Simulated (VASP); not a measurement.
# Al (Fm-3m) in VASP: single point with PBE+D3(BJ)

Aim: the single point of Al with PBE+D3(BJ).

Program: VASP 6.6.1. These are calculated values, not measurements. Logs are shortened: lines on timing, memory, paths and dates and some standing lists are left out, and cuts for length are marked.

### Step 1. The cell of the first run

Symmetry: Fm-3m, No. 225, cubic system. Conventional cell: a = 3.982 Å, b = 3.982 Å, c = 3.982 Å, α = 90.00°, β = 90.00°, γ = 90.00°. Al (site symmetry m-3m) has 12 Al at 2.82 Å within 3.7 Å.

### Step 2. Single point, PBE+D3(BJ)

INCAR reads:

```
SYSTEM = Al
ALGO = Normal
EDIFF = 1E-6
ENCUT = 500
GGA = PE
GGA_COMPAT = .FALSE.
ISIF = 2
ISMEAR = 0
IVDW = 12
LASPH = .TRUE.
LCHARG = .TRUE.
LELF = .TRUE.
LREAL = .FALSE.
LVHAR = .TRUE.
LWAVE = .FALSE.
NBANDS = 8
NELM = 120
PREC = Accurate
SIGMA = 0.1
```

KPOINTS reads:

```
k-points
0
G
  18 18 18
  0 0 0
```

POSCAR reads:

```
Al
1.0
    0.0000000000      1.9911158446      1.9911158446
    1.9911158446      0.0000000000      1.9911158446
    1.9911158446      1.9911158446      0.0000000000
Al
1
Direct
    0.0000000000      0.0000000000      0.0000000000
```

Potentials or basis: VASP PAW PBE potentials, release 64 (Al).

On the command line:

```bash
cat potpaw_PBE.64/Al/POTCAR > POTCAR
mpirun -np 1 vasp_std > vasp.out
```

OUTCAR:

```text
SYSTEM = Al
   EDIFF = 1E-6
   ENCUT = 500
   GGA = PE
   ISIF = 2
   ISMEAR = 0
   IVDW = 12
   LASPH = .TRUE.
   LREAL = .FALSE.
   NELM = 120
   PREC = Accurate
 IVDW          = 12

 ion  position               nearest neighbor table
   1  0.000  0.000  0.000-

  LATTYP: Found a face centered cubic cell.
 ALAT       =     3.9822316892

  Lattice vectors:

 A1 = (   0.0000000000,   1.9911158446,   1.9911158446)
 A2 = (   1.9911158446,   0.0000000000,   1.9911158446)
 A3 = (   1.9911158446,   1.9911158446,   0.0000000000)

Analysis of symmetry for initial positions (statically):
=====================================================================
 Subroutine PRICEL returns:
 Original cell was already a primitive cell.

 Routine SETGRP: Setting up the symmetry group for a
 face centered cubic supercell.

 Subroutine GETGRP returns: Found 48 space group operations
 (whereof 48 operations were pure point group operations)
 out of a pool of 48 trial point group operations.

The static configuration has the point symmetry O_h .

Analysis of symmetry for dynamics (positions and initial velocities):
=====================================================================
 Subroutine PRICEL returns:
 Original cell was already a primitive cell.

 Routine SETGRP: Setting up the symmetry group for a
 face centered cubic supercell.

 Subroutine GETGRP returns: Found 48 space group operations
 (whereof 48 operations were pure point group operations)
 out of a pool of 48 trial point group operations.

The dynamic configuration has the point symmetry O_h .

 Subroutine INISYM returns: Found 48 space group operations
 (whereof 48 operations are pure point group operations),
 and found     1 'primitive' translations

----------------------------------------------------------------------------------------

                                     Primitive cell

  volume of cell :      15.7877

  direct lattice vectors                    reciprocal lattice vectors
     0.000000000  1.991115845  1.991115845    -0.251115474  0.251115474  0.251115474
     1.991115845  0.000000000  1.991115845     0.251115474 -0.251115474  0.251115474
     1.991115845  1.991115845  0.000000000     0.251115474  0.251115474 -0.251115474

  length of vectors
     2.815863032  2.815863032  2.815863032     0.434944760  0.434944760  0.434944760

  position of ions in fractional coordinates (direct lattice)
     0.000000000  0.000000000  0.000000000

  ion indices of the primitive-cell ions
   primitive index   ion index
                 1           1

----------------------------------------------------------------------------------------

 KPOINTS: k-points

Automatic generation of k-mesh.
 Grid dimensions read from file:
 generate k-points for:   18   18   18

 Generating k-lattice:

  Cartesian coordinates                     Fractional coordinates (reciprocal lattice)
    -0.013950860  0.013950860  0.013950860     0.055555556  0.000000000  0.000000000
     0.013950860 -0.013950860  0.013950860     0.000000000  0.055555556  0.000000000
     0.013950860  0.013950860 -0.013950860     0.000000000  0.000000000  0.055555556

  Length of vectors
     0.024163598  0.024163598  0.024163598

  Shift w.r.t. Gamma in fractional coordinates (k-lattice)
     0.000000000  0.000000000  0.000000000

 Subroutine IBZKPT returns following result:
 ===========================================

 Found    195 irreducible k-points:

 Following reciprocal coordinates:
            Coordinates               Weight
  0.000000  0.000000  0.000000      1.000000
  0.055556  0.000000  0.000000      8.000000
  0.111111  0.000000  0.000000      8.000000
  0.166667  0.000000  0.000000      8.000000
  0.222222  0.000000  0.000000      8.000000
  0.277778  0.000000  0.000000      8.000000
[... 16 lines left out ...]
 -0.277778  0.055556  0.000000     24.000000
 -0.222222  0.055556  0.000000     24.000000
 [... further k-points ...]
   k-points           NKPTS =    195   k-points in BZ     NKDIM =    195   number of bands    NBANDS=      8
   number of dos      NEDOS =    301   number of ions     NIONS =      1
   total plane-waves  NPLWV =  13824
   dimension x,y,z NGX =    24 NGY =   24 NGZ =   24
   dimension x,y,z NGXF=    48 NGYF=   48 NGZF=   48
   ions per type =               1
   NGX,Y,Z   is equivalent  to a cutoff of  14.17, 14.17, 14.17 a.u.
   NGXF,Y,Z  is equivalent  to a cutoff of  28.34, 28.34, 28.34 a.u.
 SYSTEM =  Al
   PREC   = accura    normal or accurate (medium, high low for compatibility)
   ISTART =      0    job   : 0-new  1-cont  2-samecut
   ICHARG =      2    charge: 1-file 2-atom 10-const
   ISPIN  =      1    spin polarized calculation?
   LNONCOLLINEAR =      F non collinear calculations
   LSORBIT =      F    spin-orbit coupling
   LASPH  =      T    aspherical Exc in radial PAW
   ENCUT  =  500.0 eV  36.75 Ry    6.06 a.u.   5.13  5.13  5.13*2*pi/ulx,y,z
   NELM   =    120;   NELMIN=  2; NELMDL= -5     # of ELM steps
   EDIFF  = 0.1E-05   stopping-criterion for ELM
   LREAL  =      F    real-space projection
   EDIFFG = 0.1E-04   stopping-criterion for IOM
   NSW    =      0    number of steps for IOM
   IBRION =     -1    ionic relax: 0-MD 1-quasi-New 2-CG
   NFREE  =      0    steps in history (QN), initial steepest desc. (CG)
   ISIF   =      2    stress and relaxation
   ISYM   =      2    0-nonsym 1-usesym 2-fastsym
   POTIM  = 0.5000    time-step for ionic-motion
   TEBEG  =    0.0;   TEEND  =   0.0 temperature during run
   PSTRESS=    0.0 pullay stress
   NELECT =       3.0000    total number of electrons
   NUPDOWN=      -1.0000    fix difference up-down
   EMIN   =  10.00;   EMAX   =-10.00  energy-range for DOS
   EFERMI =   0.00;   METHOD = LEGACY
   ISMEAR =     0;   SIGMA  =   0.10  broadening in eV -4-tet -1-fermi 0-gaus
   EFERMI_NEDOS =   21; number of points for ismear=-14 and -15
   IALGO  =     38    algorithm
   IMIX   =      4    mixing-type and parameters
     AMIX     =   0.40;   BMIX     =  1.00
     AMIX_MAG =   1.60;   BMIX_MAG =  1.00
  volume/ion in A,a.u.               =      15.79       106.54
  Fermi-wavevector in a.u.,A,eV,Ry     =   0.941186  1.778583 12.052460  0.885831
  Thomas-Fermi vector in A             =   2.068672
   LORBIT       =      0    0 simple, 1 ext, 2 COOP (PROOUT), +10 PAW based schemes
   GGA     = PE    functional components
   LHFCALC =     F    Hartree Fock is set to
   AEXX    =    0.0000 exact exchange contribution
   IVDW    =    12    specifies the selected vdW correction
   LEPSILON=     F    determine dielectric tensor
   LRPA    =     F    only Hartree local field effects (RPA)
 non-spin polarized calculation
 Gauss-broadening in eV      SIGMA  =   0.10
  energy-cutoff  :      500.00
  volume of cell :       15.79
 maximum number of plane-waves:       412
 NGX is ok and might be reduce to    24

 number of electron       3.0000000 magnetization

 Free energy of the ion-electron system (eV)
  ---------------------------------------------------
  ext. energy  EPLUGINS =         0.00000000
  ---------------------------------------------------
  free energy    TOTEN  =        -3.73671457 eV

  energy without entropy =       -3.73377575  energy(sigma->0) =       -3.73524516

 E-fermi :   8.4638     XC(G=0): -10.3572

 val. band max:        8.4630308996   @ k =  -0.4444   0.3333   0.1111
 cond. band min:       8.4890906894   @ k =  -0.2222   0.3889   0.1667
 fundamental gap:      0.0260597898
 Fermi energy:         8.4637732612

 k-point     1 :       0.0000    0.0000    0.0000
  band No.  band energies     occupation
      1      -2.9746      2.00000
      2      21.3353      0.00000
      3      21.3353      0.00000
      4      21.3353      0.00000
      5      23.1678      0.00000
      6      23.1678      0.00000
      7      23.1678      0.00000
      8      25.2579      0.00000

 k-point     2 :       0.0556    0.0000    0.0000
  band No.  band energies     occupation
      1      -2.8882      2.00000
      2      19.8400      0.00000
      3      21.0610      0.00000
      4      21.0610      0.00000
      5      23.5791      0.00000
      6      23.5791      0.00000
      7      23.6699      0.00000
      8      26.1892      0.00000

 k-point     3 :       0.1111    0.0000    0.0000
  band No.  band energies     occupation
      1      -2.6293      2.00000
      2      17.5725      0.00000
      3      20.5754      0.00000
      4      20.5754      0.00000
      5      23.6866      0.00000
      6      24.4501      0.00000
      7      24.4501      0.00000
      8      26.8136      0.00000

 k-point     4 :       0.1667    0.0000    0.0000
  band No.  band energies     occupation
      1      -2.1989      2.00000
      2      15.2812      0.00000
      3      20.1378      0.00000
      4      20.1378      0.00000
      5      23.4991      0.00000
      6      25.0579      0.00000
      7      25.0579      0.00000
      8      26.1476      0.00000

 k-point     5 :       0.2222    0.0000    0.0000
  band No.  band energies     occupation
      1      -1.5987      2.00000
      2      13.0659      0.00000
      3      19.8123      0.00000
      4      19.8123      0.00000
      5      23.3111      0.00000
      6      24.1831      0.00000
      7      24.1831      0.00000
      8      27.1828      0.00000

 k-point     6 :       0.2778    0.0000    0.0000
  band No.  band energies     occupation
      1      -0.8309      2.00000
      2      10.9598      0.00000
      3      19.6173      0.00000
      4      19.6173      0.00000
      5      23.1519      0.00000
      6      23.1519      0.00000
      7      23.1997      0.00000
      8      27.2594      0.00000

 k-point     7 :       0.3333    0.0000    0.0000
  band No.  band energies     occupation
      1       0.1017      2.00000
      2       8.9790      0.00000
      3      19.5596      0.00000
      4      19.5596      0.00000
      5      22.2229      0.00000
      6      22.2229      0.00000
      7      23.2040      0.00000
      8      26.3076      0.00000
[... 133 lines left out ...]
 k-point    20 :      -0.4444    0.0556    0.0000
  band No.  band energies     occupation
      1       2.9663      2.00000
      2       4.9723      2.00000
      3      18.2512      0.00000
      4      19.4509      0.00000
      5      20.9398      0.00000
      6      21.2400      0.00000
      7      24.4318      0.00000
      8      25.4308      0.00000

 k-point    21 :      -0.3889    0.0556    0.0000
  band No.  band energies     occupation
      1       1.6694      2.00000
      2       6.6202      2.00000
      3      17.9756      0.00000
      4      20.0644      0.00000
      5      20.9634      0.00000
      6      21.5643      0.00000
      7      24.0953      0.00000
      8      26.0853      0.00000

 k-point    22 :      -0.3333    0.0556    0.0000
  band No.  band energies     occupation
      1       0.5235      2.00000
      2       8.4165      1.49622
      3      17.8472      0.00000
      4      20.7856      0.00000
      5      20.8644      0.00000
      6      22.3271      0.00000
      7      23.9049      0.00000
      8      26.8545      0.00000

 k-point    23 :      -0.2778    0.0556    0.0000
  band No.  band energies     occupation
      1      -0.4628      2.00000
      2      10.3495      0.00000
      3      17.8661      0.00000
      4      20.8236      0.00000
      5      21.7269      0.00000
      6      23.2069      0.00000
      7      23.8661      0.00000
      8      27.6672      0.00000

 k-point    24 :      -0.2222    0.0556    0.0000
  band No.  band energies     occupation
      1      -1.2854      2.00000
      2      12.4083      0.00000
      3      18.0319      0.00000
      4      20.9561      0.00000
      5      22.7535      0.00000
      6      23.8367      0.00000
      7      24.3093      0.00000
      8      26.5515      0.00000

 [... further k-points ...]

------------------------ aborting loop because EDIFF is reached ----------------------------------------

 Edisp (eV)   -0.35212

 E8    (eV) :    -0.1576

  FORCE on cell =-STRESS in cart. coord.  units (eV):
  Direction    XX          YY          ZZ          XY          YZ          ZX
  --------------------------------------------------------------------------------------
  -------------------------------------------------------------------------------------
  Total      -0.00385    -0.00385    -0.00385     0.00000     0.00000     0.00000
  in kB      -0.39041    -0.39041    -0.39041     0.00000     0.00000     0.00000
  external pressure =       -0.39 kB  Pullay stress =        0.00 kB

 VOLUME and BASIS-vectors are now :
 -----------------------------------------------------------------------------
  energy-cutoff  :      500.00
  volume of cell :       15.79
      direct lattice vectors                 reciprocal lattice vectors
     0.000000000  1.991115845  1.991115845    -0.251115474  0.251115474  0.251115474
     1.991115845  0.000000000  1.991115845     0.251115474 -0.251115474  0.251115474
     1.991115845  1.991115845  0.000000000     0.251115474  0.251115474 -0.251115474

 POSITION                                       TOTAL-FORCE (eV/Angst)
 -----------------------------------------------------------------------------------
      0.00000      0.00000      0.00000         0.000000      0.000000     -0.000000
 -----------------------------------------------------------------------------------
    total drift:                                0.000000     -0.000000     -0.000000

  FREE ENERGIE OF THE ION-ELECTRON SYSTEM (eV)
  ---------------------------------------------------
  free  energy   TOTEN  =        -4.0888393463 eV

  energy  without entropy=       -4.0859005252  energy(sigma->0) =       -4.08736994
```

It took 26 s on 1 thread of Intel Xeon (Emerald Rapids), shared host; peak memory 0.15 GiB.

What came out:

```yaml
Free_energy: -4.0888 eV
Pressure: 0.0 GPa
Band_gap_on_the_k_mesh: zero (an odd number of electrons rules out a gap without spin polarisation)
Dispersion_energy_per_atom: -0.352 eV
```

Levels at points of the mesh, in eV from the Fermi level:
| k point | band 1 | band 2 | band 3 | band 4 | band 5 |
| --- | --- | --- | --- | --- | --- |
| (0.00, 0.00, 0.00) | -11.44 | 12.87 | 12.87 | 12.87 | 14.70 |
| (0.50, 0.00, 0.00) | -4.77 | -4.44 | 11.67 | 11.67 | 11.89 |
| (0.50, 0.50, 0.00) | -3.03 | -1.61 | 5.27 | 5.81 | 5.81 |

The gap in the log of VASP goes by the Fermi energy; the results here count the filled bands.